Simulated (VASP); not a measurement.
Write the native input for VASP 6.6.1 that does the following.

```yaml
Task: single point
Functional: LDA
Potentials_or_basis: VASP PAW LDA potentials, release 64 (Sr_sv, Sn_d, Ag)
Cutoff: 400 eV
k_mesh: 3 × 3 × 3
Occupations: fermi-dirac, width 0.1 eV
Spin: no spin polarisation
Dipole_correction: no
Further_INCAR_settings: ALGO = Normal; EDIFF = 1e-06; NBANDS = 38
```

The structure of SrAg2Sn2 lies in POSCAR:

```
SrAg2Sn2
1.0
    5.4551690000      0.4035130000      0.6680330000
    0.7427750000      5.1356660000      0.4572110000
   -0.0660000000      0.0272410000      4.9919880000
Sr Sn Ag
1 2 2
Direct
    0.2013174070      0.7856444170      0.5549168105
    0.8066821805      0.4112415091      0.5450687264
    0.4028399569      0.2157244904      0.8494515622
    0.6566456068      0.6872983648      0.0359060744
    0.9079325227      0.1269115746      0.0617438874
```

The input as run:

INCAR

```
ALGO = Normal ; EDIFF = 1E-6
ENCUT = 400 ; GGA = CA
GGA_COMPAT = False ; ISIF = 2
ISMEAR = -1 ; LASPH = True
LCHARG = False ; LREAL = False
LWAVE = False ; NBANDS = 38
NELM = 120 ; PREC = Accurate
SIGMA = 0.1
```

KPOINTS

```
k-points
0
Gamma
  3 3 3
```

Potentials or basis: VASP PAW LDA potentials, release 64 (Sr_sv, Sn_d, Ag).

Run with:

```bash
$ cat potpaw_LDA.64/Sr_sv/POTCAR potpaw_LDA.64/Sn_d/POTCAR potpaw_LDA.64/Ag/POTCAR > POTCAR
$ mpirun -np 1 vasp_std > vasp.out
```

It gave:

```json
{
 "Pressure": "-3.6 GPa",
 "Largest force": "1.113 eV/Å",
 "Band gap on the k mesh": "zero (bands 30 and 31 overlap by 0.19 eV)"
}
```

Caveat: the k points lie up to 0.42 Å⁻¹ apart; spin-orbit coupling is left out, which moves the levels of the heavy elements.

It took 40 s on 1 thread of Intel(R) Xeon(R) Processor (Emerald Rapids) (shared host), peak memory 0.2 GiB.
